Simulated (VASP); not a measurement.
Write the native input for VASP 6.6.1 that does the following.

```yaml
Task: single point
Functional: LDA
Potentials_or_basis: VASP PAW LDA potentials, release 64 (Pb_d, F)
Cutoff: 520 eV
k_mesh: 4 × 4 × 4
Occupations: gaussian, width 0.01 eV
Spin: no spin polarisation
Dipole_correction: no
Further_INCAR_settings: ALGO = Normal; EDIFF = 1e-06; NBANDS = 21
```

The structure of PbF2 lies in POSCAR:

```
PbF2
1.0
    0.0000000000      2.9458082858      2.9458082858
    2.9458082858      0.0000000000      2.9458082858
    2.9458082858      2.9458082858      0.0000000000
Pb F
1 2
Direct
    0.0000000000      0.0000000000      0.0000000000
    0.2500000000      0.2500000000      0.2500000000
    0.7500000000      0.7500000000      0.7500000000
```

One way to write it, as run:

INCAR

```
SYSTEM = PbF2
  PREC = Accurate
  ENCUT = 520
  EDIFF = 1E-6
  ISMEAR = 0
  SIGMA = 0.01
  LREAL = .False.
  LASPH = .True.
  NELM = 60
  ALGO = Normal
  ISIF = 2
  LWAVE = .False.
  LCHARG = .False.
  NBANDS = 21
```

KPOINTS

```
regular mesh
0
Gamma
  4 4 4
  0 0 0
```

Potentials or basis: VASP PAW LDA potentials, release 64 (Pb_d, F).

The run is started by

```console
$ cat potpaw_LDA.64/Pb_d/POTCAR potpaw_LDA.64/F/POTCAR > POTCAR
$ mpirun -np 1 vasp_std > vasp.out
```

Results of the run:

```yaml
Pressure: -3.3 GPa
Band_gap_on_the_k_mesh: 4.22 eV (least direct gap 4.38 eV)
```

Caveat: the k points lie up to 0.46 Å⁻¹ apart; spin-orbit coupling is left out, which moves the levels of the heavy elements.

Run time: 10 s on 1 thread of AMD EPYC 7R43 64-Core Processor (Zen 3), with other jobs on the host, peak memory 0.11 GiB.
